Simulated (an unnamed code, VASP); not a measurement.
**W in VASP and in the unnamed code**

```
W
1.0
     2.62685    0.00000    0.00000
     0.00000    2.62685    0.00000
     0.00000    0.00000    2.62685
W
1
Direct
  0.00000 0.00000 0.00000
```

Alike in both runs: task single point; functional LDA; k mesh 14 × 14 × 14; occupations fermi-dirac, width 0.1 eV; no spin polarisation.

|  | VASP | unnamed code |
| --- | --- | --- |
| version | VASP 6.6.1 | unnamed code |
| potentials or method | VASP PAW LDA potentials, release 64 (W_sv), cutoff 520 eV | plane waves (420 eV) with PAW, scalar-relativistic |
| valence electrons in the cell | 14 | 14 |

|  | VASP | unnamed code | unnamed code less VASP |
| --- | --- | --- | --- |
| pressure (GPa) | -7.5 | -8.8 | -1.34 |

LDA's correlation is that of Perdew and Zunger in VASP and of Perdew and Wang (1992) in the unnamed code.

Spin-orbit coupling is off throughout.

How long it took:

|  | VASP | unnamed code |
| --- | --- | --- |
| wall time | not given | 0.63 s |
| run on | 1 core | 2 threads |
| processor | Intel Xeon 6975P-C (Granite Rapids) | Intel Xeon Platinum 8559C (Emerald Rapids) |
| launch command | `mpirun -np 1 vasp_std > vasp.out` | not recorded |

Each run was timed once on a host shared with other jobs, which can slow it. A run may also have computed things that aren't shown. The unnamed code was a development build. These times show the scale of the cost.
